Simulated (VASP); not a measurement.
# NaSr2 (I4/mmm) in VASP: a series of runs

The runs below take NaSr2 through single point, relaxation of cell and atoms, with PBE.

Everything below comes from runs of VASP 6.6.1. Logs are shortened: lines on timing, memory, paths and dates and some standing lists are left out, and cuts for length are marked.

### Step 1. The cell of the first run

It takes space group I4/mmm (No. 139, tetragonal). Conventional cell: a = 6.855 Å, b = 6.855 Å, c = 7.728 Å, α = 90.00°, β = 90.00°, γ = 90.00°. Na (site symmetry 4/mmm) has 4 Sr at 3.43 Å within 4.5 Å. Within 4.5 Å of Sr (site symmetry mmm) lie 2 Na at 3.43 Å and 2 Sr at 3.86 Å.

The cell was generated, and may not be a known phase.

### Step 2. Single point, PBE

File INCAR:

```
SYSTEM = NaSr2
  ALGO = Normal
  EDIFF = 1E-6
  ENCUT = 500
  GGA = PE
  GGA_COMPAT = .False.
  ISIF = 2
  ISMEAR = 0
  LASPH = .True.
  LCHARG = .False.
  LREAL = .False.
  LWAVE = .False.
  NBANDS = 20
  NELM = 120
  PREC = Accurate
  SIGMA = 0.2
```

File KPOINTS:

```
k-points
0
Gamma
  5 5 5
  0 0 0
```

File POSCAR:

```
NaSr2
1.0
   -3.4273786049      3.4273786049      3.8640295498
    3.4273786049     -3.4273786049      3.8640295498
    3.4273786049      3.4273786049     -3.8640295498
Na Sr
1 2
Direct
    0.5000000000      0.5000000000      0.0000000000
    0.5000000000      0.0000000000      0.5000000000
    0.0000000000      0.5000000000      0.5000000000
```

Potentials or basis: VASP PAW PBE potentials, release 64 (Na_pv, Sr_sv).

The run is started by

```sh
> cat potpaw_PBE.64/Na_pv/POTCAR potpaw_PBE.64/Sr_sv/POTCAR > POTCAR
> mpirun -np 1 vasp_std > vasp.out
```

OUTCAR:

```text
SYSTEM = NaSr2
   EDIFF = 1E-6
   ENCUT = 500
   GGA = PE
   ISIF = 2
   ISMEAR = 0
   LASPH = .True.
   LREAL = .False.
   NELM = 120
   PREC = Accurate

 ion  position               nearest neighbor table
   1  0.500  0.500  0.000-   2 3.43   3 3.43   2 3.43   3 3.43
   2  0.500  0.000  0.500-   1 3.43   1 3.43   3 3.86   3 3.86   3 4.85   3 4.85   3 4.85   3 4.85

   3  0.000  0.500  0.500-   1 3.43   1 3.43   2 3.86   2 3.86   2 4.85   2 4.85   2 4.85   2 4.85

  LATTYP: Found a body centered tetragonal cell.
 ALAT       =     6.8547572098
 C/A-ratio  =     1.1274008492

  Lattice vectors:

 A1 = (  -3.4273786049,   3.4273786049,   3.8640295498)
 A2 = (   3.4273786049,  -3.4273786049,   3.8640295498)
 A3 = (   3.4273786049,   3.4273786049,  -3.8640295498)

Analysis of symmetry for initial positions (statically):
=====================================================================
 Subroutine PRICEL returns:
 Original cell was already a primitive cell.

 Routine SETGRP: Setting up the symmetry group for a
 body centered tetragonal supercell.

 Subroutine GETGRP returns: Found 16 space group operations
 (whereof 16 operations were pure point group operations)
 out of a pool of 16 trial point group operations.

The static configuration has the point symmetry D_4h.

Analysis of symmetry for dynamics (positions and initial velocities):
=====================================================================
 Subroutine PRICEL returns:
 Original cell was already a primitive cell.

 Routine SETGRP: Setting up the symmetry group for a
 body centered tetragonal supercell.

 Subroutine GETGRP returns: Found 16 space group operations
 (whereof 16 operations were pure point group operations)
 out of a pool of 16 trial point group operations.

The dynamic configuration has the point symmetry D_4h.

 Subroutine INISYM returns: Found 16 space group operations
 (whereof 16 operations are pure point group operations),
 and found     1 'primitive' translations

----------------------------------------------------------------------------------------

                                     Primitive cell

  volume of cell :     181.5618

  direct lattice vectors                    reciprocal lattice vectors
    -3.427378605  3.427378605  3.864029550     0.000000000  0.145884087  0.129398596
     3.427378605 -3.427378605  3.864029550     0.145884087  0.000000000  0.129398596
     3.427378605  3.427378605 -3.864029550     0.145884087  0.145884087  0.000000000

  length of vectors
     6.198755727  6.198755727  6.198755727     0.195002984  0.195002984  0.206311255

  position of ions in fractional coordinates (direct lattice)
     0.500000000  0.500000000  0.000000000
     0.500000000  0.000000000  0.500000000
     0.000000000  0.500000000  0.500000000

  ion indices of the primitive-cell ions
   primitive index   ion index
                 1           1
                 2           2
                 3           3

----------------------------------------------------------------------------------------

 KPOINTS: k-points

Automatic generation of k-mesh.
 Grid dimensions read from file:
 generate k-points for:    5    5    5

 Generating k-lattice:

  Cartesian coordinates                     Fractional coordinates (reciprocal lattice)
     0.000000000  0.029176817  0.025879719     0.200000000 -0.000000000  0.000000000
     0.029176817  0.000000000  0.025879719    -0.000000000  0.200000000  0.000000000
     0.029176817  0.029176817  0.000000000     0.000000000  0.000000000  0.200000000

  Length of vectors
     0.039000597  0.039000597  0.041262251

  Shift w.r.t. Gamma in fractional coordinates (k-lattice)
     0.000000000  0.000000000  0.000000000

 Subroutine IBZKPT returns following result:
 ===========================================

 Found     18 irreducible k-points:

 Following reciprocal coordinates:
            Coordinates               Weight
  0.000000  0.000000  0.000000      1.000000
  0.200000  0.000000 -0.000000      8.000000
  0.400000  0.000000  0.000000      8.000000
  0.200000  0.200000 -0.000000      8.000000
  0.400000  0.200000  0.000000     16.000000
 -0.400000  0.200000  0.000000     16.000000
[... 10 lines left out ...]
 -0.400000  0.400000  0.400000      4.000000
 -0.400000 -0.400000  0.400000      2.000000
   k-points           NKPTS =     18   k-points in BZ     NKDIM =     18   number of bands    NBANDS=     20
   number of dos      NEDOS =    301   number of ions     NIONS =      3
   total plane-waves  NPLWV = 110592
   dimension x,y,z NGX =    48 NGY =   48 NGZ =   48
   dimension x,y,z NGXF=    96 NGYF=   96 NGZF=   96
   ions per type =               1   2
   NGX,Y,Z   is equivalent  to a cutoff of  12.87, 12.87, 12.87 a.u.
   NGXF,Y,Z  is equivalent  to a cutoff of  25.75, 25.75, 25.75 a.u.
 SYSTEM =  NaSr2
   PREC   = accura    normal or accurate (medium, high low for compatibility)
   ISTART =      0    job   : 0-new  1-cont  2-samecut
   ICHARG =      2    charge: 1-file 2-atom 10-const
   ISPIN  =      1    spin polarized calculation?
   LNONCOLLINEAR =      F non collinear calculations
   LSORBIT =      F    spin-orbit coupling
   LASPH  =      T    aspherical Exc in radial PAW
   ENCUT  =  500.0 eV  36.75 Ry    6.06 a.u.  11.30 11.30 11.30*2*pi/ulx,y,z
   NELM   =    120;   NELMIN=  2; NELMDL= -5     # of ELM steps
   EDIFF  = 0.1E-05   stopping-criterion for ELM
   LREAL  =      F    real-space projection
   EDIFFG = 0.1E-04   stopping-criterion for IOM
   NSW    =      0    number of steps for IOM
   IBRION =     -1    ionic relax: 0-MD 1-quasi-New 2-CG
   NFREE  =      0    steps in history (QN), initial steepest desc. (CG)
   ISIF   =      2    stress and relaxation
   ISYM   =      2    0-nonsym 1-usesym 2-fastsym
   POTIM  = 0.5000    time-step for ionic-motion
   TEBEG  =    0.0;   TEEND  =   0.0 temperature during run
   PSTRESS=    0.0 pullay stress
   NELECT =      27.0000    total number of electrons
   NUPDOWN=      -1.0000    fix difference up-down
   EMIN   =  10.00;   EMAX   =-10.00  energy-range for DOS
   EFERMI =   0.00;   METHOD = LEGACY
   ISMEAR =     0;   SIGMA  =   0.20  broadening in eV -4-tet -1-fermi 0-gaus
   EFERMI_NEDOS =   21; number of points for ismear=-14 and -15
   IALGO  =     38    algorithm
   IMIX   =      4    mixing-type and parameters
     AMIX     =   0.40;   BMIX     =  1.00
     AMIX_MAG =   1.60;   BMIX_MAG =  1.00
  volume/ion in A,a.u.               =      60.52       408.41
  Fermi-wavevector in a.u.,A,eV,Ry     =   0.867337  1.639029 10.235303  0.752274
  Thomas-Fermi vector in A             =   1.985856
   LORBIT       =      0    0 simple, 1 ext, 2 COOP (PROOUT), +10 PAW based schemes
   GGA     = PE    functional components
   LHFCALC =     F    Hartree Fock is set to
   AEXX    =    0.0000 exact exchange contribution
   IVDW    =     0    specifies the selected vdW correction
   LEPSILON=     F    determine dielectric tensor
   LRPA    =     F    only Hartree local field effects (RPA)
 non-spin polarized calculation
 Gauss-broadening in eV      SIGMA  =   0.20
  energy-cutoff  :      500.00
  volume of cell :      181.56
 maximum number of plane-waves:      4654
 NGX is ok and might be reduce to    48

 number of electron      27.0000012 magnetization

 Free energy of the ion-electron system (eV)
  ---------------------------------------------------
  ext. energy  EPLUGINS =         0.00000000
  ---------------------------------------------------
  free energy    TOTEN  =        -3.17291932 eV

  energy without entropy =       -3.09446925  energy(sigma->0) =       -3.13369428

 E-fermi :   0.5504     XC(G=0):  -6.4855

 val. band max:        0.4725710034   @ k =   0.2000   0.2000  -0.0000
 cond. band min:       0.5797062903   @ k =  -0.4000   0.4000   0.4000
 fundamental gap:      0.1071352870
 Fermi energy:         0.5503617549

 k-point     1 :       0.0000    0.0000    0.0000
  band No.  band energies     occupation
      1     -36.6743      2.00000
      2     -36.6562      2.00000
      3     -24.3675      2.00000
      4     -24.3675      2.00000
      5     -24.2920      2.00000
      6     -18.7602      2.00000
[... 12 lines left out ...]
     19       3.1213      0.00000
     20       3.3445      0.00000

 k-point     2 :       0.2000    0.0000   -0.0000
  band No.  band energies     occupation
      1     -36.6726      2.00000
      2     -36.6580      2.00000
      3     -24.3675      2.00000
      4     -24.3672      2.00000
      5     -24.2920      2.00000
      6     -18.7371      2.00000
[... 12 lines left out ...]
     19       2.9065      0.00000
     20       2.9628      0.00000

 k-point     3 :       0.4000    0.0000    0.0000
  band No.  band energies     occupation
      1     -36.6681      2.00000
      2     -36.6625      2.00000
      3     -24.3675      2.00000
      4     -24.3667      2.00000
      5     -24.2920      2.00000
      6     -18.6755      2.00000
[... 12 lines left out ...]
     19       2.3452      0.00000
     20       2.7630      0.00000

 k-point     4 :       0.2000    0.2000   -0.0000
  band No.  band energies     occupation
      1     -36.6683      2.00000
      2     -36.6622      2.00000
      3     -24.3672      2.00000
      4     -24.3672      2.00000
      5     -24.2920      2.00000
      6     -18.6747      2.00000
[... 12 lines left out ...]
     19       2.4611      0.00000
     20       2.7971      0.00000

 k-point     5 :       0.4000    0.2000    0.0000
  band No.  band energies     occupation
      1     -36.6677      2.00000
      2     -36.6629      2.00000
      3     -24.3672      2.00000
      4     -24.3667      2.00000
      5     -24.2920      2.00000
      6     -18.6768      2.00000
[... 12 lines left out ...]
     19       2.4899      0.00000
     20       2.6307      0.00000

 k-point     6 :      -0.4000    0.2000    0.0000
  band No.  band energies     occupation
      1     -36.6722      2.00000
      2     -36.6583      2.00000
      3     -24.3672      2.00000
      4     -24.3667      2.00000
      5     -24.2920      2.00000
      6     -18.7385      2.00000
[... 12 lines left out ...]
     19       2.5595      0.00000
     20       2.7392      0.00000

 k-point     7 :      -0.2000    0.2000    0.0000
  band No.  band energies     occupation
      1     -36.6741      2.00000
      2     -36.6565      2.00000
      3     -24.3672      2.00000
      4     -24.3672      2.00000
      5     -24.2920      2.00000
      6     -18.7612      2.00000
[... 12 lines left out ...]
     19       3.0040      0.00000
     20       3.0298      0.00000
[... 139 lines left out ...]
 k-point    14 :      -0.4000   -0.4000    0.2000
  band No.  band energies     occupation
      1     -36.6716      2.00000
      2     -36.6589      2.00000
      3     -24.3672      2.00000
      4     -24.3672      2.00000
      5     -24.2920      2.00000
      6     -18.7410      2.00000
[... 12 lines left out ...]
     19       2.3095      0.00000
     20       2.3526      0.00000

 k-point    15 :      -0.2000   -0.4000    0.2000
  band No.  band energies     occupation
      1     -36.6673      2.00000
      2     -36.6632      2.00000
      3     -24.3676      2.00000
      4     -24.3672      2.00000
      5     -24.2920      2.00000
      6     -18.6781      2.00000
[... 12 lines left out ...]
     19       2.4507      0.00000
     20       2.5809      0.00000

 k-point    16 :      -0.2000   -0.2000    0.2000
  band No.  band energies     occupation
      1     -36.6685      2.00000
      2     -36.6620      2.00000
      3     -24.3676      2.00000
      4     -24.3676      2.00000
      5     -24.2920      2.00000
      6     -18.6739      2.00000
[... 12 lines left out ...]
     19       2.9833      0.00000
     20       2.9835      0.00000

 k-point    17 :      -0.4000    0.4000    0.4000
  band No.  band energies     occupation
      1     -36.6730      2.00000
      2     -36.6574      2.00000
      3     -24.3676      2.00000
      4     -24.3673      2.00000
      5     -24.2920      2.00000
      6     -18.7653      2.00000
[... 12 lines left out ...]
     19       2.0880      0.00000
     20       2.3018      0.00000

 k-point    18 :      -0.4000   -0.4000    0.4000
  band No.  band energies     occupation
      1     -36.6713      2.00000
      2     -36.6592      2.00000
      3     -24.3676      2.00000
      4     -24.3676      2.00000
      5     -24.2920      2.00000
      6     -18.7419      2.00000
[... 12 lines left out ...]
     19       2.2794      0.00000
     20       2.2794      0.00000

------------------------ aborting loop because EDIFF is reached ----------------------------------------

  FORCE on cell =-STRESS in cart. coord.  units (eV):
  Direction    XX          YY          ZZ          XY          YZ          ZX
  --------------------------------------------------------------------------------------
  -------------------------------------------------------------------------------------
  Total        0.1971593      0.1971593      0.2928260      0.0000000     -0.0000000      0.0000000
  in kB        1.7398154      1.7398154      2.5840183      0.0000000     -0.0000000      0.0000000
  external PRESSURE =       2.0212164 kB  Pullay stress =       0.0000000 kB

 VOLUME and BASIS-vectors are now :
 -----------------------------------------------------------------------------
  energy-cutoff  :      500.00
  volume of cell :      181.56
      direct lattice vectors                 reciprocal lattice vectors
    -3.427378605  3.427378605  3.864029550     0.000000000  0.145884087  0.129398596
     3.427378605 -3.427378605  3.864029550     0.145884087  0.000000000  0.129398596
     3.427378605  3.427378605 -3.864029550     0.145884087  0.145884087  0.000000000

 POSITION                                       TOTAL-FORCE (eV/Angst)
 -----------------------------------------------------------------------------------
      0.00000      0.00000      3.86403        -0.000000      0.000000     -0.000000
      0.00000      3.42738      0.00000        -0.000000     -0.000000      0.000000
      3.42738      0.00000      0.00000         0.000000     -0.000000      0.000000
 -----------------------------------------------------------------------------------
    total drift:                               -0.000000     -0.000000      0.000000

  FREE ENERGIE OF THE ION-ELECTRON SYSTEM (eV)
  ---------------------------------------------------
  free  energy   TOTEN  =        -3.1729193187 eV

  energy  without entropy=       -3.0944692471  energy(sigma->0) =       -3.13369428
```

Run time: 61 s. Hardware: 1 thread of Intel Xeon (Emerald Rapids), shared host; peak memory 0.33 GiB.

Results:

| Quantity | Value |
| --- | --- |
| Free energy | -3.1729 eV |
| Pressure | 0.2 GPa |
| Band gap on the k mesh | zero (an odd number of electrons rules out a gap without spin polarisation) |

Levels at points of the mesh, in eV from the Fermi level:
| k point | band 9 | band 10 | band 11 | band 12 | band 13 | band 14 | band 15 | band 16 | band 17 | band 18 |
| --- | --- | --- | --- | --- | --- | --- | --- | --- | --- | --- |
| (0.00, 0.00, 0.00) | -19.17 | -19.17 | -19.06 | -3.15 | 0.37 | 0.37 | 0.51 | 0.57 | 1.29 | 2.57 |

### Step 3. Relaxation of cell and atoms, PBE

This run uses another cell than the first one, of 27.11 Å³/atom.

File INCAR:

```
SYSTEM = NaSr2
ALGO     = Normal         ! electronic algorithm
EDIFF    = 1E-7           ! SCF threshold, eV
EDIFFG   = -0.08          ! ionic threshold
ENCUT    = 500            ! plane-wave cutoff, eV
GGA      = PE             ! functional
GGA_COMPAT= .False.      
IBRION   = 2              ! ionic algorithm
ISIF     = 3              ! what is computed and relaxed
ISMEAR   = 0              ! smearing method
LASPH    = .True.         ! aspherical terms in the spheres
LCHARG   = .False.        ! write CHGCAR
LREAL    = .False.        ! projectors in reciprocal space
LWAVE    = .False.        ! write WAVECAR
NELM     = 120            ! most SCF steps
NELMIN   = 4            
NSW      = 36             ! ionic steps
PREC     = Accurate       ! precision mode
SIGMA    = 0.2            ! smearing width, eV
```

KPOINTS is that of step 2.

File POSCAR:

```
NaSr2
1.0
   -2.6569482500      2.6569482500      2.8797045800
    2.6569482500     -2.6569482500      2.8797045800
    2.6569482500      2.6569482500     -2.8797045800
Na Sr
1 2
Direct
    0.5000000000      0.5000000000      0.0000000000
    0.5000000000      0.0000000000      0.5000000000
    0.0000000000      0.5000000000      0.5000000000
```

Potentials or basis: VASP PAW PBE potentials, release 64 (Na_pv, Sr_sv).

The run is started by

```sh
> cat potpaw_PBE.64/Na_pv/POTCAR potpaw_PBE.64/Sr_sv/POTCAR > POTCAR
> mpirun -np 1 vasp_std > vasp.out
```

Run time: 3.3 min. Hardware: 1 thread of Intel Xeon 8481C, shared host; peak memory 0.22 GiB.

It converged, with:

- Free energy: -3.1364 eV
- Relaxed volume: 62.72 Å³/atom
- Relaxed cell: a = 6.273 Å, b = 6.273 Å, c = 6.273 Å, α = 112.89°, β = 112.89°, γ = 102.82°
- Space group after relaxing (to 0.1 Å): I4/mmm (No. 139)
- Energy gained by relaxing: 1058.2 meV/atom
- Ionic steps: 8
- Pressure after relaxing: -0.1 GPa
- Band gap on the k mesh: zero (an odd number of electrons rules out a gap without spin polarisation)

The path:
```
step  energy change (eV)  largest force (eV/Å)  pressure (GPa)  volume (Å³)
   1              0.0000                0.0000           17.70        81.32
   2             -2.4715                0.0000            4.63       121.89
   3             -3.0314                0.0000            1.43       154.13
   4             -2.9420                0.0000           -1.32       234.70
   5             -3.1564                0.0000            0.03       184.72
   6             -3.1561                0.0000           -0.06       187.39
   7             -3.1719                0.0000           -0.09       187.87
   8             -3.1747                0.0000           -0.11       188.15
```

Final structure:
```
CELL_PARAMETERS angstrom
-3.46723 3.46723 3.91267
3.46723 -3.46723 3.91267
3.46723 3.46723 -3.91267
ATOMIC_POSITIONS crystal
Na 0.50000 0.50000 0.00000
Sr 0.50000 0.00000 0.50000
Sr 0.00000 0.50000 0.50000
```

Levels at points of the mesh, in eV from the Fermi level:
| k point | band 10 | band 11 | band 12 | band 13 | band 14 | band 15 | band 16 | band 17 |
| --- | --- | --- | --- | --- | --- | --- | --- | --- |
| (0.00, 0.00, 0.00) | -19.22 | -19.12 | -3.10 | 0.39 | 0.39 | 0.51 | 0.59 | 1.27 |

Caveat: the volume moved by over 15 % at a fixed basis, so the end points are rough.

The gap in the log of VASP goes by the Fermi energy; the results here count the filled bands.